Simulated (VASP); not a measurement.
# SiSn5 (P-62m) in VASP: single point with PBE

Aim: the single point of SiSn5 with PBE.

Everything below comes from runs of VASP 6.6.1. Logs are shortened: lines on timing, memory, paths and dates and some standing lists are left out, and cuts for length are marked.

## 1. The cell of the first run

Symmetry: P-62m, No. 189, hexagonal system. Conventional cell: a = 5.762 Å, b = 5.762 Å, c = 5.465 Å, α = 90.00°, β = 90.00°, γ = 120.00°. Within 4.3 Å of Si (site symmetry -62m) lie 12 Sn at 3.30 to 3.33 Å. Within 4.2 Å of Sn (site symmetry m2m) lie 10 Sn at 3.21 to 3.39 Å and 2 Si at 3.30 Å. Within 4.4 Å of Sn (site symmetry -6) lie 3 Si at 3.33 Å and 9 Sn at 3.33 to 3.36 Å.

The cell was generated, and may not be a known phase.

## 2. Single point, PBE

INCAR

```
ALGO     = Normal         # electronic algorithm
EDIFF    = 1E-6           # SCF threshold, eV
ENCUT    = 500            # plane-wave cutoff, eV
GGA      = PE             # functional
GGA_COMPAT= False        
ISIF     = 2              # what is computed and relaxed
ISMEAR   = 0              # smearing method
LASPH    = True           # aspherical terms in the spheres
LCHARG   = True           # write CHGCAR
LELF     = True           # ELF
LREAL    = False          # projectors in reciprocal space
LVHAR    = True         
LWAVE    = False          # write WAVECAR
NBANDS   = 46             # bands
NELM     = 120            # most SCF steps
PREC     = Accurate       # precision mode
SIGMA    = 0.2            # smearing width, eV
```

KPOINTS

```
k-points
0
Gamma
  3 3 3
```

POSCAR

```
SiSn5
1.0
    5.7616403418      0.0000000028      0.0000000000
   -2.8808201733      4.9897269021      0.0000000000
    0.0000000000      0.0000000000      5.4647494483
Si Sn
1 5
Direct
    0.0000000000      0.0000000000      0.0000000000
    0.3217578497      0.0000000000      0.5000000000
    0.6782421503      0.6782421503      0.5000000000
    0.0000000000      0.3217578497      0.5000000000
    0.3333333333      0.6666666667      0.0000000000
    0.6666666667      0.3333333333      0.0000000000
```

Potentials or basis: VASP PAW PBE potentials, release 64 (Si, Sn_d).

On the command line:

```
$ cat potpaw_PBE.64/Si/POTCAR potpaw_PBE.64/Sn_d/POTCAR > POTCAR
$ mpirun -np 1 vasp_std > vasp.out
```

OUTCAR:

```text
EDIFF = 1E-6
   ENCUT = 500
   GGA = PE
   ISIF = 2
   ISMEAR = 0
   LASPH = True
   LREAL = False
   NELM = 120
   PREC = Accurate

 ion  position               nearest neighbor table
   1  0.000  0.000  0.000-   2 3.30   2 3.30   4 3.30   4 3.30   3 3.30   3 3.30   6 3.33   5 3.33
                             6 3.33   5 3.33   6 3.33   5 3.33
   2  0.322  0.000  0.500-   4 3.21   3 3.21   1 3.30   1 3.30   5 3.36   5 3.36   6 3.36   6 3.36
                             3 3.39   4 3.39   4 3.39   3 3.39
   3  0.678  0.678  0.500-   2 3.21   4 3.21   1 3.30   1 3.30   5 3.36   5 3.36   6 3.36   6 3.36
                             2 3.39   4 3.39   4 3.39   2 3.39
   4  0.000  0.322  0.500-   2 3.21   3 3.21   1 3.30   1 3.30   6 3.36   6 3.36   5 3.36   5 3.36
                             3 3.39   2 3.39   3 3.39   2 3.39
   5  0.333  0.667  0.000-   1 3.33   6 3.33   6 3.33   1 3.33   1 3.33   6 3.33   2 3.36   2 3.36
                             4 3.36   4 3.36   3 3.36   3 3.36
   6  0.667  0.333  0.000-   1 3.33   5 3.33   5 3.33   1 3.33   1 3.33   5 3.33   4 3.36   4 3.36
                             2 3.36   2 3.36   3 3.36   3 3.36

  LATTYP: Found a hexagonal cell.
 ALAT       =     5.7616403418
 C/A-ratio  =     0.9484711166

  Lattice vectors:

 A1 = (   5.7616403418,   0.0000000028,   0.0000000000)
 A2 = (  -2.8808201733,   4.9897269021,   0.0000000000)
 A3 = (   0.0000000000,   0.0000000000,   5.4647494483)

Analysis of symmetry for initial positions (statically):
=====================================================================
 Subroutine PRICEL returns:
 Original cell was already a primitive cell.

 Routine SETGRP: Setting up the symmetry group for a
 hexagonal supercell.

 Subroutine GETGRP returns: Found 12 space group operations
 (whereof 12 operations were pure point group operations)
 out of a pool of 24 trial point group operations.

The static configuration has the point symmetry D_3h.

Analysis of symmetry for dynamics (positions and initial velocities):
=====================================================================
 Subroutine PRICEL returns:
 Original cell was already a primitive cell.

 Routine SETGRP: Setting up the symmetry group for a
 hexagonal supercell.

 Subroutine GETGRP returns: Found 12 space group operations
 (whereof 12 operations were pure point group operations)
 out of a pool of 24 trial point group operations.

The dynamic configuration has the point symmetry D_3h.

 Subroutine INISYM returns: Found 12 space group operations
 (whereof 12 operations are pure point group operations),
 and found     1 'primitive' translations

----------------------------------------------------------------------------------------

                                     Primitive cell

  volume of cell :     157.1061

  direct lattice vectors                    reciprocal lattice vectors
     5.761640342  0.000000003  0.000000000     0.173561684  0.100205885  0.000000000
    -2.880820173  4.989726902  0.000000000    -0.000000000  0.200411770  0.000000000
     0.000000000  0.000000000  5.464749448     0.000000000  0.000000000  0.182991006

  length of vectors
     5.761640342  5.761640342  5.464749448     0.200411770  0.200411770  0.182991006

  position of ions in fractional coordinates (direct lattice)
     0.000000000  0.000000000  0.000000000
     0.321757850  0.000000000  0.500000000
     0.678242150  0.678242150  0.500000000
     1.000000000  0.321757850  0.500000000
     0.333333333  0.666666667  0.000000000
     0.666666667  0.333333333  0.000000000

  ion indices of the primitive-cell ions
   primitive index   ion index
                 1           1
                 2           2
                 3           3
                 4           4
                 5           5
                 6           6

----------------------------------------------------------------------------------------

 KPOINTS: k-points

Automatic generation of k-mesh.
 Grid dimensions read from file:
 generate k-points for:    3    3    3

 Generating k-lattice:

  Cartesian coordinates                     Fractional coordinates (reciprocal lattice)
     0.057853895  0.033401962  0.000000000     0.333333333 -0.000000000  0.000000000
    -0.000000000  0.066803923  0.000000000     0.000000000  0.333333333  0.000000000
     0.000000000  0.000000000  0.060997002     0.000000000  0.000000000  0.333333333

  Length of vectors
     0.066803923  0.066803923  0.060997002

  Shift w.r.t. Gamma in fractional coordinates (k-lattice)
     0.000000000  0.000000000  0.000000000

 Subroutine IBZKPT returns following result:
 ===========================================

 Found      6 irreducible k-points:

 Following reciprocal coordinates:
            Coordinates               Weight
  0.000000  0.000000  0.000000      1.000000
  0.333333  0.000000  0.000000      6.000000
  0.333333  0.333333  0.000000      2.000000
  0.000000  0.000000  0.333333      2.000000
  0.333333  0.000000  0.333333     12.000000
  0.333333  0.333333  0.333333      4.000000
   k-points           NKPTS =      6   k-points in BZ     NKDIM =      6   number of bands    NBANDS=     46
   number of dos      NEDOS =    301   number of ions     NIONS =      6
   total plane-waves  NPLWV =  70560
   dimension x,y,z NGX =    42 NGY =   42 NGZ =   40
   dimension x,y,z NGXF=    84 NGYF=   84 NGZF=   80
   ions per type =               1   5
   NGX,Y,Z   is equivalent  to a cutoff of  12.12, 12.12, 12.17 a.u.
   NGXF,Y,Z  is equivalent  to a cutoff of  24.24, 24.24, 24.34 a.u.
 SYSTEM =  unknown system
   PREC   = accura    normal or accurate (medium, high low for compatibility)
   ISTART =      0    job   : 0-new  1-cont  2-samecut
   ICHARG =      2    charge: 1-file 2-atom 10-const
   ISPIN  =      1    spin polarized calculation?
   LNONCOLLINEAR =      F non collinear calculations
   LSORBIT =      F    spin-orbit coupling
   LASPH  =      T    aspherical Exc in radial PAW
   ENCUT  =  500.0 eV  36.75 Ry    6.06 a.u.  10.50 10.50  9.96*2*pi/ulx,y,z
   NELM   =    120;   NELMIN=  2; NELMDL= -5     # of ELM steps
   EDIFF  = 0.1E-05   stopping-criterion for ELM
   LREAL  =      F    real-space projection
   EDIFFG = 0.1E-04   stopping-criterion for IOM
   NSW    =      0    number of steps for IOM
   IBRION =     -1    ionic relax: 0-MD 1-quasi-New 2-CG
   NFREE  =      0    steps in history (QN), initial steepest desc. (CG)
   ISIF   =      2    stress and relaxation
   ISYM   =      2    0-nonsym 1-usesym 2-fastsym
   POTIM  = 0.5000    time-step for ionic-motion
   TEBEG  =    0.0;   TEEND  =   0.0 temperature during run
   PSTRESS=    0.0 pullay stress
   NELECT =      74.0000    total number of electrons
   NUPDOWN=      -1.0000    fix difference up-down
   EMIN   =  10.00;   EMAX   =-10.00  energy-range for DOS
   EFERMI =   0.00;   METHOD = LEGACY
   ISMEAR =     0;   SIGMA  =   0.20  broadening in eV -4-tet -1-fermi 0-gaus
   EFERMI_NEDOS =   21; number of points for ismear=-14 and -15
   IALGO  =     38    algorithm
   IMIX   =      4    mixing-type and parameters
     AMIX     =   0.40;   BMIX     =  1.00
     AMIX_MAG =   1.60;   BMIX_MAG =  1.00
  volume/ion in A,a.u.               =      26.18       176.70
  Fermi-wavevector in a.u.,A,eV,Ry     =   1.273760  2.407058 22.074978  1.622465
  Thomas-Fermi vector in A             =   2.406566
   LORBIT       =      0    0 simple, 1 ext, 2 COOP (PROOUT), +10 PAW based schemes
   GGA     = PE    functional components
   LHFCALC =     F    Hartree Fock is set to
   AEXX    =    0.0000 exact exchange contribution
   IVDW    =     0    specifies the selected vdW correction
   LEPSILON=     F    determine dielectric tensor
   LRPA    =     F    only Hartree local field effects (RPA)
 non-spin polarized calculation
 Gauss-broadening in eV      SIGMA  =   0.20
  energy-cutoff  :      500.00
  volume of cell :      157.11
 maximum number of plane-waves:      4015
 NGX is ok and might be reduce to    42
   NGX = 21   NGY = 21   NGZ = 19

 number of electron      74.0000042 magnetization

 Free energy of the ion-electron system (eV)
  ---------------------------------------------------
  ext. energy  EPLUGINS =         0.00000000
  ---------------------------------------------------
  free energy    TOTEN  =       -23.51366103 eV

  energy without entropy =      -23.49645444  energy(sigma->0) =      -23.50505774

 E-fermi :   7.7115     XC(G=0): -10.2720

 val. band max:        7.4619691250   @ k =   0.3333   0.3333   0.3333
 cond. band min:       7.7915677738   @ k =   0.0000   0.0000   0.0000
 fundamental gap:      0.3295986488
 Fermi energy:         7.7115499585

 k-point     1 :       0.0000    0.0000    0.0000
  band No.  band energies     occupation
      1     -13.7780      2.00000
      2     -13.7780      2.00000
      3     -13.7480      2.00000
      4     -13.7399      2.00000
      5     -13.7319      2.00000
      6     -13.7319      2.00000
[... 38 lines left out ...]
     45      12.1828      0.00000
     46      12.1828      0.00000

 k-point     2 :       0.3333    0.0000    0.0000
  band No.  band energies     occupation
      1     -13.7943      2.00000
      2     -13.7692      2.00000
      3     -13.7594      2.00000
      4     -13.7559      2.00000
      5     -13.7555      2.00000
      6     -13.7428      2.00000
[... 38 lines left out ...]
     45      11.2098      0.00000
     46      12.2149      0.00000

 k-point     3 :       0.3333    0.3333    0.0000
  band No.  band energies     occupation
      1     -13.8007      2.00000
      2     -13.7932      2.00000
      3     -13.7932      2.00000
      4     -13.7565      2.00000
      5     -13.7520      2.00000
      6     -13.7416      2.00000
[... 38 lines left out ...]
     45      11.5704      0.00000
     46      11.5704      0.00000

 k-point     4 :       0.0000    0.0000    0.3333
  band No.  band energies     occupation
      1     -13.7589      2.00000
      2     -13.7534      2.00000
      3     -13.7534      2.00000
      4     -13.7460      2.00000
      5     -13.7459      2.00000
      6     -13.7459      2.00000
[... 38 lines left out ...]
     45      12.0323      0.00000
     46      13.8331      0.00000

 k-point     5 :       0.3333    0.0000    0.3333
  band No.  band energies     occupation
      1     -13.7842      2.00000
      2     -13.7694      2.00000
      3     -13.7647      2.00000
      4     -13.7575      2.00000
      5     -13.7494      2.00000
      6     -13.7429      2.00000
[... 38 lines left out ...]
     45      11.2350      0.00000
     46      11.8735      0.00000

 k-point     6 :       0.3333    0.3333    0.3333
  band No.  band energies     occupation
      1     -13.7990      2.00000
      2     -13.7835      2.00000
      3     -13.7835      2.00000
      4     -13.7629      2.00000
      5     -13.7556      2.00000
      6     -13.7556      2.00000
[... 38 lines left out ...]
     45      12.4555      0.00000
     46      12.4560      0.00000

------------------------ aborting loop because EDIFF is reached ----------------------------------------

  FORCE on cell =-STRESS in cart. coord.  units (eV):
  Direction    XX          YY          ZZ          XY          YZ          ZX
  --------------------------------------------------------------------------------------
  -------------------------------------------------------------------------------------
  Total       -0.3025085     -0.3025085      0.5460308     -0.0000000     -0.0000000      0.0000000
  in kB       -3.0849983     -3.0849983      5.5684531     -0.0000000     -0.0000000      0.0000000
  external PRESSURE =      -0.2005145 kB  Pullay stress =       0.0000000 kB

 VOLUME and BASIS-vectors are now :
 -----------------------------------------------------------------------------
  energy-cutoff  :      500.00
  volume of cell :      157.11
      direct lattice vectors                 reciprocal lattice vectors
     5.761640342  0.000000003  0.000000000     0.173561684  0.100205885  0.000000000
    -2.880820173  4.989726902  0.000000000    -0.000000000  0.200411770  0.000000000
     0.000000000  0.000000000  5.464749448     0.000000000  0.000000000  0.182991006

 POSITION                                       TOTAL-FORCE (eV/Angst)
 -----------------------------------------------------------------------------------
      0.00000      0.00000      0.00000         0.000000      0.000000      0.000000
      1.85385      0.00000      2.73237        -0.048597     -0.000000      0.000000
      1.95389      3.38424      2.73237         0.024299      0.042087     -0.000000
     -0.92693      1.60548      2.73237         0.024299     -0.042087      0.000000
     -0.00000      3.32648      0.00000         0.000000     -0.000000      0.000000
      2.88082      1.66324      0.00000         0.000000      0.000000      0.000000
 -----------------------------------------------------------------------------------
    total drift:                               -0.000000     -0.000000      0.000000

  FREE ENERGIE OF THE ION-ELECTRON SYSTEM (eV)
  ---------------------------------------------------
  free  energy   TOTEN  =       -23.5136610334 eV

  energy  without entropy=      -23.4964544441  energy(sigma->0) =      -23.50505774
```

Wall time 48 s (1 thread of Intel Xeon 8481C, shared host); peak memory 0.25 GiB.

What came out:

- Free energy: -23.5137 eV
- Pressure: 0.0 GPa
- Largest force: 0.049 eV/Å
- Band gap on the k mesh: zero (bands 37 and 38 overlap by 1.72 eV)

Forces on the atoms (eV/Å):
```
Si   0.000  0.000  0.000
Sn  -0.049  0.000  0.000
Sn   0.024  0.042  0.000
Sn   0.024 -0.042  0.000
Sn   0.000  0.000  0.000
Sn   0.000  0.000  0.000
```

Caveat: the k points lie up to 0.42 Å⁻¹ apart, too coarse for converged energies and pressures of a metal; spin-orbit coupling is left out, which moves the levels of the heavy elements.

The gap in the log of VASP goes by the Fermi energy; the results here count the filled bands.